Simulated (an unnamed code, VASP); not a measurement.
**HgTe: VASP beside the unnamed code**

```xyz
2
Lattice="-0.6986 2.9148 2.9148 2.9148 -0.6986 2.9148 2.9148 2.9148 -0.6986" Properties=species:S:1:pos:R:3 pbc="T T T"
Hg    0.0000    0.0000    0.0000
Te    3.8482    3.8482    3.8482
```

Alike in both runs: task single point; functional PBE; k mesh 14 × 14 × 14; occupations gaussian, width 0.15 eV; no spin polarisation.

|  | VASP | unnamed code |
| --- | --- | --- |
| version | VASP 6.6.1 | unnamed code |
| potentials or method | VASP PAW PBE potentials, release 64 (Hg, Te), cutoff 520 eV | scalar-relativistic, plane waves, PAW |
| valence electrons in the cell | 18 | 36 |

VASP gave:

* gap on the k mesh at the Fermi level (eV): none
* pressure (GPa): 18.8
* traceless stress, the component that is largest in VASP (GPa): 19.16
* rms of the force components (eV/Å): 5.332

Problem. Which values does the unnamed code return?

Solution. gap on the k mesh at the Fermi level (eV): none; pressure (GPa): 18.5; traceless stress, the component that is largest in VASP (GPa): 18.89; rms of the force components (eV/Å): 5.249.

Atom by atom the forces differ by 0.083 eV/Å (rms over components). A gap of «none» marks a metal or a gap that the smearing closes. VASP's potentials hold 18 valence electrons a cell and the unnamed code's 36, so a difference there can come from the potentials and not from the codes.

Spin-orbit coupling is off throughout.

How long it took:

- unnamed code: 45 s of wall time on 1 thread of an Arm Neoverse V1, started by `dft run input.yaml --threads 1 --pin off --max-ram 2560MiB --backend cpu --events-out ev --progress --plain --runs-dir out`.

Each time is that of a single run on a host shared with other jobs, which can slow it. A run may also have computed things that aren't shown. The unnamed code was a development build. These times show the scale of the cost.
